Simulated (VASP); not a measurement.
# ScCr3 (I4/mmm) in VASP: single point with r2SCAN

Aim: the single point of ScCr3 with r2SCAN.

Everything below comes from runs of VASP 6.6.1. Logs are shortened: lines on timing, memory, paths and dates and some standing lists are left out, and cuts for length are marked.

**1. The cell of the first run**

Symmetry: I4/mmm, No. 139, tetragonal system. The conventional cell has a = 3.760 Å, b = 3.760 Å, c = 8.359 Å, α = 90.00°, β = 90.00°, γ = 90.00°. Within 3.5 Å of Sc (site symmetry 4/mmm) lie 12 Cr at 2.66 to 2.81 Å. Cr (site symmetry 4/mmm) has 4 Sc at 2.66 Å and 8 Cr at 2.81 Å within 3.5 Å. Within 3.5 Å of Cr (site symmetry -4m2) lie 8 Cr at 2.66 to 2.81 Å and 4 Sc at 2.81 Å.

**2. Single point, r2SCAN**

Input file POSCAR:

```
ScCr3
1.0
    0.0000000000      3.7595080000      0.0000000000
    3.7595080000      0.0000000000      0.0000000000
    1.8797540000      1.8797540000     -4.1792860000
Sc Cr
1 3
Direct
    0.5000000000      0.5000000000      0.0000000000
    0.0000000000      0.0000000000      0.0000000000
    0.7500000000      0.2500000000      0.5000000000
    0.2500000000      0.7500000000      0.5000000000
```

Input file INCAR.step1:

```
  PREC = Accurate
  ENCUT = 520
  ISMEAR = -1
  SIGMA = 0.1
  LREAL = F
  LASPH = T
  NELM = 60
  NBANDS = 32
  GGA = PE
  ALGO = Normal
  EDIFF = 1E-4
  LWAVE = T
  LCHARG = F
```

Input file INCAR.step2:

```
  PREC = Accurate
  ENCUT = 520
  EDIFF = 1E-7
  ISMEAR = -1
  SIGMA = 0.1
  LREAL = F
  LASPH = T
  NELM = 60
  ALGO = Normal
  ISIF = 2
  LWAVE = F
  LCHARG = F
  METAGGA = R2SCAN
  LMIXTAU = T
  NBANDS = 32
  ISTART = 1
```

Input file KPOINTS:

```
Automatic mesh
0
Gamma
  10 10 10
```

Potentials or basis: VASP PAW PBE potentials, release 64 (Sc_sv, Cr_pv).

Launch:

```
$ cat potpaw_PBE.64/Sc_sv/POTCAR potpaw_PBE.64/Cr_pv/POTCAR > POTCAR
$ cp INCAR.step1 INCAR
$ mpirun -np 1 vasp_std > vasp.out
$ cp INCAR.step2 INCAR
$ mpirun -np 1 vasp_std > vasp.out
```

OUTCAR:

```text
PREC = Accurate
   ENCUT = 520
   EDIFF = 1E-7
   ISMEAR = -1
   LREAL = F
   LASPH = T
   NELM = 60
   ISIF = 2
   METAGGA = R2SCAN
   ISTART = 1

 ion  position               nearest neighbor table
   1  0.500  0.500  0.000-   2 2.66   2 2.66   2 2.66   2 2.66   4 2.81   3 2.81   4 2.81   3 2.81
                             4 2.81   4 2.81   3 2.81   3 2.81
   2  0.000  0.000  0.000-   1 2.66   1 2.66   1 2.66   1 2.66   4 2.81   3 2.81   4 2.81   4 2.81
                             3 2.81   3 2.81   4 2.81   3 2.81
   3  0.750  0.250  0.500-   4 2.66   4 2.66   4 2.66   4 2.66   1 2.81   1 2.81   2 2.81   1 2.81
                             2 2.81   2 2.81   1 2.81   2 2.81
   4  0.250  0.750  0.500-   3 2.66   3 2.66   3 2.66   3 2.66   2 2.81   1 2.81   2 2.81   2 2.81
                             1 2.81   1 2.81   1 2.81   2 2.81

  LATTYP: Found a body centered tetragonal cell.
 ALAT       =     3.7595080000
 C/A-ratio  =     2.2233153913

  Lattice vectors:

 A1 = (  -1.8797540000,   1.8797540000,   4.1792860000)
 A2 = (   1.8797540000,  -1.8797540000,   4.1792860000)
 A3 = (   1.8797540000,   1.8797540000,  -4.1792860000)

Analysis of symmetry for initial positions (statically):
=====================================================================
 Subroutine PRICEL returns:
 Original cell was already a primitive cell.

 Routine SETGRP: Setting up the symmetry group for a
 body centered tetragonal supercell.

 Subroutine GETGRP returns: Found 16 space group operations
 (whereof 16 operations were pure point group operations)
 out of a pool of 16 trial point group operations.

The static configuration has the point symmetry D_4h.

Analysis of symmetry for dynamics (positions and initial velocities):
=====================================================================
 Subroutine PRICEL returns:
 Original cell was already a primitive cell.

 Routine SETGRP: Setting up the symmetry group for a
 body centered tetragonal supercell.

 Subroutine GETGRP returns: Found 16 space group operations
 (whereof 16 operations were pure point group operations)
 out of a pool of 16 trial point group operations.

The dynamic configuration has the point symmetry D_4h.

 Subroutine INISYM returns: Found 16 space group operations
 (whereof 16 operations are pure point group operations),
 and found     1 'primitive' translations

----------------------------------------------------------------------------------------

                                     Primitive cell

  volume of cell :      59.0696

  direct lattice vectors                    reciprocal lattice vectors
     0.000000000  3.759508000  0.000000000     0.000000000  0.265992252  0.119637661
     3.759508000  0.000000000  0.000000000     0.265992252  0.000000000  0.119637661
     1.879754000  1.879754000 -4.179286000     0.000000000  0.000000000 -0.239275321

  length of vectors
     3.759508000  3.759508000  4.953118378     0.291659130  0.291659130  0.239275321

  position of ions in fractional coordinates (direct lattice)
     0.500000000  0.500000000  0.000000000
     0.000000000  0.000000000  0.000000000
     0.750000000  0.250000000  0.500000000
     0.250000000  0.750000000  0.500000000

  ion indices of the primitive-cell ions
   primitive index   ion index
                 1           1
                 2           2
                 3           3
                 4           4

----------------------------------------------------------------------------------------

 KPOINTS: Automatic mesh

Automatic generation of k-mesh.
 Grid dimensions read from file:
 generate k-points for:   10   10   10

 Generating k-lattice:

  Cartesian coordinates                     Fractional coordinates (reciprocal lattice)
     0.000000000  0.026599225  0.011963766     0.100000000  0.000000000  0.000000000
     0.026599225  0.000000000  0.011963766     0.000000000  0.100000000  0.000000000
     0.000000000  0.000000000 -0.023927532     0.000000000  0.000000000  0.100000000

  Length of vectors
     0.029165913  0.029165913  0.023927532

  Shift w.r.t. Gamma in fractional coordinates (k-lattice)
     0.000000000  0.000000000  0.000000000

 Subroutine IBZKPT returns following result:
 ===========================================

 Found    102 irreducible k-points:

 Following reciprocal coordinates:
            Coordinates               Weight
  0.000000  0.000000  0.000000      1.000000
  0.100000  0.000000  0.000000      8.000000
  0.200000  0.000000  0.000000      8.000000
  0.300000  0.000000  0.000000      8.000000
  0.400000  0.000000 -0.000000      8.000000
  0.500000  0.000000  0.000000      4.000000
[... 16 lines left out ...]
  0.300000  0.300000  0.000000      8.000000
  0.400000  0.300000  0.000000     16.000000
 [... further k-points ...]
   k-points           NKPTS =    102   k-points in BZ     NKDIM =    102   number of bands    NBANDS=     32
   number of dos      NEDOS =    301   number of ions     NIONS =      4
   total plane-waves  NPLWV =  31360
   dimension x,y,z NGX =    28 NGY =   28 NGZ =   40
   dimension x,y,z NGXF=    56 NGYF=   56 NGZF=   80
   ions per type =               1   3
   NGX,Y,Z   is equivalent  to a cutoff of  12.38, 12.38, 13.43 a.u.
   NGXF,Y,Z  is equivalent  to a cutoff of  24.76, 24.76, 26.85 a.u.
 SYSTEM =  unknown system
   PREC   = accura    normal or accurate (medium, high low for compatibility)
   ISTART =      1    job   : 0-new  1-cont  2-samecut
   ICHARG =      0    charge: 1-file 2-atom 10-const
   ISPIN  =      1    spin polarized calculation?
   LNONCOLLINEAR =      F non collinear calculations
   LSORBIT =      F    spin-orbit coupling
   LASPH  =      T    aspherical Exc in radial PAW
   ENCUT  =  520.0 eV  38.22 Ry    6.18 a.u.   6.99  6.99  9.21*2*pi/ulx,y,z
   NELM   =     60;   NELMIN=  2; NELMDL=  0     # of ELM steps
   EDIFF  = 0.1E-06   stopping-criterion for ELM
   LREAL  =      F    real-space projection
   EDIFFG = 0.1E-05   stopping-criterion for IOM
   NSW    =      0    number of steps for IOM
   IBRION =     -1    ionic relax: 0-MD 1-quasi-New 2-CG
   NFREE  =      0    steps in history (QN), initial steepest desc. (CG)
   ISIF   =      2    stress and relaxation
   ISYM   =      2    0-nonsym 1-usesym 2-fastsym
   POTIM  = 0.5000    time-step for ionic-motion
   TEBEG  =    0.0;   TEEND  =   0.0 temperature during run
   PSTRESS=    0.0 pullay stress
   NELECT =      47.0000    total number of electrons
   NUPDOWN=      -1.0000    fix difference up-down
   EMIN   =  10.00;   EMAX   =-10.00  energy-range for DOS
   EFERMI =   0.00;   METHOD = LEGACY
   ISMEAR =    -1;   SIGMA  =   0.10  broadening in eV -4-tet -1-fermi 0-gaus
   EFERMI_NEDOS =   21; number of points for ismear=-14 and -15
   IALGO  =     38    algorithm
   IMIX   =      4    mixing-type and parameters
     AMIX     =   0.40;   BMIX     =  1.00
     AMIX_MAG =   1.60;   BMIX_MAG =  1.00
  volume/ion in A,a.u.               =      14.77        99.66
  Fermi-wavevector in a.u.,A,eV,Ry     =   1.517002  2.866718 31.311009  2.301294
  Thomas-Fermi vector in A             =   2.626316
   LORBIT       =      0    0 simple, 1 ext, 2 COOP (PROOUT), +10 PAW based schemes
   METAGGA = R2SCAN    functional components
   LHFCALC =     F    Hartree Fock is set to
   AEXX    =    0.0000 exact exchange contribution
   IVDW    =     0    specifies the selected vdW correction
   LEPSILON=     F    determine dielectric tensor
   LRPA    =     F    only Hartree local field effects (RPA)
 non-spin polarized calculation
  energy-cutoff  :      520.00
  volume of cell :       59.07
 maximum number of plane-waves:      1612
   NGX = 13   NGY = 13   NGZ = 19

 number of electron      47.0000020 magnetization

 Free energy of the ion-electron system (eV)
  ---------------------------------------------------
  ext. energy  EPLUGINS =         0.00000000
  ---------------------------------------------------
  free energy    TOTEN  =       -53.00752434 eV

  energy without entropy =      -52.81627408  energy(sigma->0) =      -52.91189921

 E-fermi :   7.5924     XC(G=0): -13.3118

 val. band max:        7.5887355908   @ k =   0.5000   0.5000   0.1000
 cond. band min:       7.5928097890   @ k =   0.5000   0.5000   0.2000
 fundamental gap:      0.0040741982
 Fermi energy:         7.5923906583

 k-point     1 :       0.0000    0.0000    0.0000
  band No.  band energies     occupation
      1     -42.6387      2.00000
      2     -37.0025      2.00000
      3     -37.0025      2.00000
      4     -36.9844      2.00000
      5     -36.8132      2.00000
      6     -36.7386      2.00000
[... 24 lines left out ...]
     31      10.6216      0.00000
     32      10.8354      0.00000

 k-point     2 :       0.1000    0.0000    0.0000
  band No.  band energies     occupation
      1     -42.6388      2.00000
      2     -37.0039      2.00000
      3     -36.9959      2.00000
      4     -36.9723      2.00000
      5     -36.8191      2.00000
      6     -36.7439      2.00000
[... 24 lines left out ...]
     31      10.6882      0.00000
     32      10.8300      0.00000

 k-point     3 :       0.2000    0.0000    0.0000
  band No.  band energies     occupation
      1     -42.6393      2.00000
      2     -36.9972      2.00000
      3     -36.9767      2.00000
      4     -36.9483      2.00000
      5     -36.8316      2.00000
      6     -36.7603      2.00000
[... 24 lines left out ...]
     31      10.7494      0.00000
     32      10.8478      0.00000

 k-point     4 :       0.3000    0.0000    0.0000
  band No.  band energies     occupation
      1     -42.6398      2.00000
      2     -36.9783      2.00000
      3     -36.9467      2.00000
      4     -36.9220      2.00000
      5     -36.8430      2.00000
      6     -36.7879      2.00000
[... 24 lines left out ...]
     31      10.3548      0.00000
     32      10.8504      0.00000

 k-point     5 :       0.4000    0.0000   -0.0000
  band No.  band energies     occupation
      1     -42.6403      2.00000
      2     -36.9514      2.00000
      3     -36.9090      2.00000
      4     -36.8986      2.00000
      5     -36.8486      2.00000
      6     -36.8284      2.00000
[... 584 lines left out ...]
     31      10.3655      0.00000
     32      10.6949      0.00000

 k-point    22 :      -0.2000    0.2000    0.0000
  band No.  band energies     occupation
      1     -42.6383      2.00000
      2     -37.0379      2.00000
      3     -36.9379      2.00000
      4     -36.8946      2.00000
      5     -36.8501      2.00000
      6     -36.8354      2.00000
[... 24 lines left out ...]
     31      10.7192      0.00000
     32      10.8461      0.00000

 k-point    23 :       0.3000    0.3000    0.0000
  band No.  band energies     occupation
      1     -42.6371      2.00000
      2     -37.0422      2.00000
      3     -36.9621      2.00000
      4     -36.8886      2.00000
      5     -36.8529      2.00000
      6     -36.8025      2.00000
[... 24 lines left out ...]
     31       9.9446      0.00000
     32      10.7451      0.00000

 k-point    24 :       0.4000    0.3000    0.0000
  band No.  band energies     occupation
      1     -42.6358      2.00000
      2     -37.0388      2.00000
      3     -37.0029      2.00000
      4     -36.8909      2.00000
      5     -36.8538      2.00000
      6     -36.7637      2.00000
[... 24 lines left out ...]
     31       9.7720      0.00000
     32      10.7247      0.00000

 [... further k-points ...]
[... 5 lines left out ...]
  --------------------------------------------------------------------------------------
  -------------------------------------------------------------------------------------
  Total       -4.8168414     -4.8168414     -0.9258216      0.0000000     -0.0000000      0.0000000
  in kB     -130.6498192   -130.6498192    -25.1115633      0.0000000     -0.0000000      0.0000000
  external PRESSURE =     -95.4704006 kB  Pullay stress =       0.0000000 kB

 VOLUME and BASIS-vectors are now :
 -----------------------------------------------------------------------------
  energy-cutoff  :      520.00
  volume of cell :       59.07
      direct lattice vectors                 reciprocal lattice vectors
     0.000000000  3.759508000  0.000000000     0.000000000  0.265992252  0.119637661
     3.759508000  0.000000000  0.000000000     0.265992252  0.000000000  0.119637661
     1.879754000  1.879754000 -4.179286000     0.000000000  0.000000000 -0.239275321

 POSITION                                       TOTAL-FORCE (eV/Angst)
 -----------------------------------------------------------------------------------
      1.87975      1.87975      0.00000        -0.000000      0.000000      0.000000
      0.00000      0.00000      0.00000        -0.000000      0.000000      0.000000
      1.87975      3.75951     -2.08964         0.000000     -0.000000      0.000000
      3.75951      1.87975     -2.08964        -0.000000      0.000000      0.000000
 -----------------------------------------------------------------------------------
    total drift:                                0.000000      0.000000      0.000000

  FREE ENERGIE OF THE ION-ELECTRON SYSTEM (eV)
  ---------------------------------------------------
  free  energy   TOTEN  =       -53.0075243397 eV

  energy  without entropy=      -52.8162740823  energy(sigma->0) =      -52.91189921
```

It took 15 min on 1 thread of Intel Xeon Platinum 8259CL at 2.50GHz (Skylake/Cascade Lake), shared host; peak memory 0.3 GiB.

Results:

```yaml
Free_energy: -53.0075 eV
Pressure: -9.5 GPa
Band_gap_on_the_k_mesh: zero (an odd number of electrons rules out a gap without spin polarisation)
```

Stress tensor (GPa, compression positive):
```
-13.06   0.00   0.00
  0.00 -13.06   0.00
  0.00   0.00  -2.51
```

Caveat: the stress differs along the axes, from -13 to -3 GPa; the PAW data sets were made with another functional, which shifts forces and pressure a little; the run has no spin polarisation. Spin polarisation is off, so any magnetic state and its effect on volume and gap are missing.
